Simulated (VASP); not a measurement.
# Li3HSe (Pm-3m) in VASP: relaxation of cell and atoms with PBEsol

Aim: the relaxation of cell and atoms of Li3HSe with PBEsol.

Everything below comes from runs of VASP 6.6.1. Logs are shortened: lines on timing, memory, paths and dates and some standing lists are left out, and cuts for length are marked.

## 1. The cell of the first run

It takes space group Pm-3m (No. 221, cubic). The conventional cell has a = 3.974 Å, b = 3.974 Å, c = 3.974 Å, α = 90.00°, β = 90.00°, γ = 90.00°. Within 2.6 Å of Li (site symmetry 4/mmm) lie 2 H at 1.99 Å. H (site symmetry m-3m) has 6 Li at 1.99 Å within 2.6 Å. Within 3.7 Å of Se (site symmetry m-3m) lie 12 Li at 2.81 Å and 8 H at 3.44 Å.

## 2. Relaxation of cell and atoms, PBEsol

Input file INCAR:

```
PREC = Accurate ; ENCUT = 750
EDIFF = 1E-7 ; ISMEAR = 0
SIGMA = 0.02 ; LREAL = False
LASPH = True ; NELM = 120
ALGO = Normal ; ISIF = 3
LWAVE = False ; LCHARG = False
GGA = PS ; IBRION = 2
NSW = 100 ; EDIFFG = -0.002
GGA_COMPAT = False ; NELMIN = 4
```

Input file KPOINTS:

```
regular mesh
0
Gamma
  6 6 6
```

Input file POSCAR:

```
Li3HSe
1.0
    3.9744000000      0.0000000000      0.0000000000
    0.0000000000      3.9744000000      0.0000000000
    0.0000000000      0.0000000000      3.9744000000
Li H Se
3 1 1
Direct
    0.0000000000      0.5000000000      0.5000000000
    0.5000000000      0.0000000000      0.5000000000
    0.5000000000      0.5000000000      0.0000000000
    0.5000000000      0.5000000000      0.5000000000
    0.0000000000      0.0000000000      0.0000000000
```

Potentials or basis: VASP PAW PBE potentials, release 64 (Li_sv, H, Se).

The run is started by

```sh
cat potpaw_PBE.64/Li_sv/POTCAR potpaw_PBE.64/H/POTCAR potpaw_PBE.64/Se/POTCAR > POTCAR
mpirun -np 1 vasp_std > vasp.out
```

OUTCAR:

```text
PREC = Accurate
   ENCUT = 750
   EDIFF = 1E-7
   ISMEAR = 0
   LREAL = False
   LASPH = True
   NELM = 120
   ISIF = 3
   GGA = PS
   IBRION = 2
   NSW = 100
   EDIFFG = -0.002
   NELMIN = 4

 ion  position               nearest neighbor table
   1  0.000  0.500  0.500-
   2  0.500  0.000  0.500-
   3  0.500  0.500  0.000-
   4  0.500  0.500  0.500-
   5  0.000  0.000  0.000-

  LATTYP: Found a simple cubic cell.
 ALAT       =     3.9744000000

  Lattice vectors:

 A1 = (   3.9744000000,   0.0000000000,   0.0000000000)
 A2 = (   0.0000000000,   3.9744000000,   0.0000000000)
 A3 = (   0.0000000000,   0.0000000000,   3.9744000000)

Analysis of symmetry for initial positions (statically):
=====================================================================
 Subroutine PRICEL returns:
 Original cell was already a primitive cell.

 Routine SETGRP: Setting up the symmetry group for a
 simple cubic supercell.

 Subroutine GETGRP returns: Found 48 space group operations
 (whereof 48 operations were pure point group operations)
 out of a pool of 48 trial point group operations.

The static configuration has the point symmetry O_h .

Analysis of symmetry for dynamics (positions and initial velocities):
=====================================================================
 Subroutine PRICEL returns:
 Original cell was already a primitive cell.

 Routine SETGRP: Setting up the symmetry group for a
 simple cubic supercell.

 Subroutine GETGRP returns: Found 48 space group operations
 (whereof 48 operations were pure point group operations)
 out of a pool of 48 trial point group operations.

The dynamic configuration has the point symmetry O_h .

 Subroutine INISYM returns: Found 48 space group operations
 (whereof 48 operations are pure point group operations),
 and found     1 'primitive' translations

----------------------------------------------------------------------------------------

                                     Primitive cell

  volume of cell :      62.7790

  direct lattice vectors                    reciprocal lattice vectors
     3.974400000  0.000000000  0.000000000     0.251610306  0.000000000  0.000000000
     0.000000000  3.974400000  0.000000000     0.000000000  0.251610306  0.000000000
     0.000000000  0.000000000  3.974400000     0.000000000  0.000000000  0.251610306

  length of vectors
     3.974400000  3.974400000  3.974400000     0.251610306  0.251610306  0.251610306

  position of ions in fractional coordinates (direct lattice)
     0.000000000  0.500000000  0.500000000
     0.500000000  0.000000000  0.500000000
     0.500000000  0.500000000  0.000000000
     0.500000000  0.500000000  0.500000000
     0.000000000  0.000000000  0.000000000

  ion indices of the primitive-cell ions
   primitive index   ion index
                 1           1
                 2           2
                 3           3
                 4           4
                 5           5

----------------------------------------------------------------------------------------

 KPOINTS: regular mesh

Automatic generation of k-mesh.
 Grid dimensions read from file:
 generate k-points for:    6    6    6

 Generating k-lattice:

  Cartesian coordinates                     Fractional coordinates (reciprocal lattice)
     0.041935051  0.000000000  0.000000000     0.166666667  0.000000000  0.000000000
     0.000000000  0.041935051  0.000000000     0.000000000  0.166666667  0.000000000
     0.000000000  0.000000000  0.041935051     0.000000000  0.000000000  0.166666667

  Length of vectors
     0.041935051  0.041935051  0.041935051

  Shift w.r.t. Gamma in fractional coordinates (k-lattice)
     0.000000000  0.000000000  0.000000000

 Subroutine IBZKPT returns following result:
 ===========================================

 Found     20 irreducible k-points:

 Following reciprocal coordinates:
            Coordinates               Weight
  0.000000  0.000000  0.000000      1.000000
  0.166667  0.000000  0.000000      6.000000
  0.333333  0.000000  0.000000      6.000000
  0.500000  0.000000  0.000000      3.000000
  0.166667  0.166667  0.000000     12.000000
  0.333333  0.166667  0.000000     24.000000
[... 12 lines left out ...]
  0.500000  0.500000  0.333333      6.000000
  0.500000  0.500000  0.500000      1.000000
   k-points           NKPTS =     20   k-points in BZ     NKDIM =     20   number of bands    NBANDS=     12
   number of dos      NEDOS =    301   number of ions     NIONS =      5
   total plane-waves  NPLWV =  46656
   dimension x,y,z NGX =    36 NGY =   36 NGZ =   36
   dimension x,y,z NGXF=    72 NGYF=   72 NGZF=   72
   ions per type =               3   1   1
   NGX,Y,Z   is equivalent  to a cutoff of  15.06, 15.06, 15.06 a.u.
   NGXF,Y,Z  is equivalent  to a cutoff of  30.12, 30.12, 30.12 a.u.
 SYSTEM =  unknown system
   PREC   = accura    normal or accurate (medium, high low for compatibility)
   ISTART =      0    job   : 0-new  1-cont  2-samecut
   ICHARG =      2    charge: 1-file 2-atom 10-const
   ISPIN  =      1    spin polarized calculation?
   LNONCOLLINEAR =      F non collinear calculations
   LSORBIT =      F    spin-orbit coupling
   LASPH  =      T    aspherical Exc in radial PAW
   ENCUT  =  750.0 eV  55.12 Ry    7.42 a.u.   8.87  8.87  8.87*2*pi/ulx,y,z
   NELM   =    120;   NELMIN=  4; NELMDL= -5     # of ELM steps
   EDIFF  = 0.1E-06   stopping-criterion for ELM
   LREAL  =      F    real-space projection
   EDIFFG = -.2E-02   stopping-criterion for IOM
   NSW    =    100    number of steps for IOM
   IBRION =      2    ionic relax: 0-MD 1-quasi-New 2-CG
   NFREE  =      1    steps in history (QN), initial steepest desc. (CG)
   ISIF   =      3    stress and relaxation
   ISYM   =      2    0-nonsym 1-usesym 2-fastsym
   POTIM  = 0.5000    time-step for ionic-motion
   TEBEG  =    0.0;   TEEND  =   0.0 temperature during run
   PSTRESS=    0.0 pullay stress
   NELECT =      16.0000    total number of electrons
   NUPDOWN=      -1.0000    fix difference up-down
   EMIN   =  10.00;   EMAX   =-10.00  energy-range for DOS
   EFERMI =   0.00;   METHOD = LEGACY
   ISMEAR =     0;   SIGMA  =   0.02  broadening in eV -4-tet -1-fermi 0-gaus
   EFERMI_NEDOS =   21; number of points for ismear=-14 and -15
   IALGO  =     38    algorithm
   IMIX   =      4    mixing-type and parameters
     AMIX     =   0.40;   BMIX     =  1.00
     AMIX_MAG =   1.60;   BMIX_MAG =  1.00
  volume/ion in A,a.u.               =      12.56        84.73
  Fermi-wavevector in a.u.,A,eV,Ry     =   1.037950  1.961442 14.658114  1.077341
  Thomas-Fermi vector in A             =   2.172412
   LORBIT       =      0    0 simple, 1 ext, 2 COOP (PROOUT), +10 PAW based schemes
   GGA     = PS    functional components
   LHFCALC =     F    Hartree Fock is set to
   AEXX    =    0.0000 exact exchange contribution
   IVDW    =     0    specifies the selected vdW correction
   LEPSILON=     F    determine dielectric tensor
   LRPA    =     F    only Hartree local field effects (RPA)
 conjugate gradient relaxation of ions
 non-spin polarized calculation
 Gauss-broadening in eV      SIGMA  =   0.02
  energy-cutoff  :      750.00
  volume of cell :       62.78
 maximum number of plane-waves:      3016
 NGX is ok and might be reduce to    36

--------------------------------------- Ionic step        1  -------------------------------------------

 number of electron      15.9999989 magnetization

 Free energy of the ion-electron system (eV)
  ---------------------------------------------------
  ext. energy  EPLUGINS =         0.00000000
  ---------------------------------------------------
  free energy    TOTEN  =       -17.60977264 eV

  energy without entropy =      -17.60977264  energy(sigma->0) =      -17.60977264

------------------------ aborting loop because EDIFF is reached ----------------------------------------

  FORCE on cell =-STRESS in cart. coord.  units (eV):
  Direction    XX          YY          ZZ          XY          YZ          ZX
  --------------------------------------------------------------------------------------
  -------------------------------------------------------------------------------------
  Total       -0.8107642     -0.8107642     -0.8107642      0.0000000      0.0000000     -0.0000000
  in kB      -20.6914267    -20.6914267    -20.6914267      0.0000000      0.0000000     -0.0000000
  external PRESSURE =     -20.6914267 kB  Pullay stress =       0.0000000 kB
[... 102 lines left out ...]
  energy  without entropy=      -17.6320784868  energy(sigma->0) =      -17.63207849

--------------------------------------- Ionic step        4  -------------------------------------------

 number of electron      16.0000009 magnetization

 Free energy of the ion-electron system (eV)
  ---------------------------------------------------
  ext. energy  EPLUGINS =         0.00000000
  ---------------------------------------------------
  free energy    TOTEN  =       -17.63213513 eV

  energy without entropy =      -17.63213513  energy(sigma->0) =      -17.63213513

 E-fermi :   2.4963     XC(G=0):  -9.1853

 val. band max:        2.2433849513   @ k =   0.5000   0.5000   0.0000
 cond. band min:       5.7108403052   @ k =   0.5000   0.0000   0.0000
 fundamental gap:      3.4674553539
 Fermi energy:         2.4962932888

 k-point     1 :       0.0000    0.0000    0.0000
  band No.  band energies     occupation
      1     -42.2108      2.00000
      2     -42.1481      2.00000
      3     -42.1481      2.00000
      4      -9.7325      2.00000
      5      -0.5424      2.00000
      6       0.9356      2.00000
      7       0.9356      2.00000
      8       0.9356      2.00000
      9       7.9434      0.00000
     10       7.9434      0.00000
     11       9.1662      0.00000
     12       9.1662      0.00000
[... 315 lines left out ...]
  FREE ENERGIE OF THE ION-ELECTRON SYSTEM (eV)
  ---------------------------------------------------
  free  energy   TOTEN  =       -17.6321351298 eV

  energy  without entropy=      -17.6321351298  energy(sigma->0) =      -17.63213513

 reached required accuracy - stopping structural energy minimisation
```

Wall time 1.9 min (1 thread of Intel Xeon 8481C, shared host); peak memory 0.23 GiB.

Results:

| Item | Value |
| --- | --- |
| Free energy | -17.6321 eV |
| Relaxed volume | 11.89 Å³/atom |
| Relaxed cell | a = 3.903 Å, b = 3.903 Å, c = 3.903 Å, α = 90.00°, β = 90.00°, γ = 90.00° |
| Space group after relaxing (to 0.1 Å) | Pm-3m (No. 221) |
| Energy gained by relaxing | 4.5 meV/atom |
| Ionic steps | 4 |
| Pressure after relaxing | 0.0 GPa |
| Band gap on the k mesh | 3.47 eV (least direct gap 4.03 eV) |

Step by step:
| step | energy change (eV) | largest force (eV/Å) | pressure (GPa) | volume (Å³) |
| --- | --- | --- | --- | --- |
| 1 | 0.0000 | 0.0000 | -2.07 | 62.78 |
| 2 | -0.0151 | 0.0000 | -1.23 | 61.32 |
| 3 | -0.0223 | 0.0000 | -0.12 | 59.63 |
| 4 | -0.0224 | 0.0000 | 0.01 | 59.46 |

Final structure:
```
CELL_PARAMETERS angstrom
3.90312 0.00000 0.00000
0.00000 3.90312 0.00000
0.00000 0.00000 3.90312
ATOMIC_POSITIONS crystal
Li 0.00000 0.50000 0.50000
Li 0.50000 0.00000 0.50000
Li 0.50000 0.50000 0.00000
H 0.50000 0.50000 0.50000
Se 0.00000 0.00000 0.00000
```

Caveat: the PAW data sets were made with another functional, which shifts forces and pressure a little. A k mesh can miss the band edges.
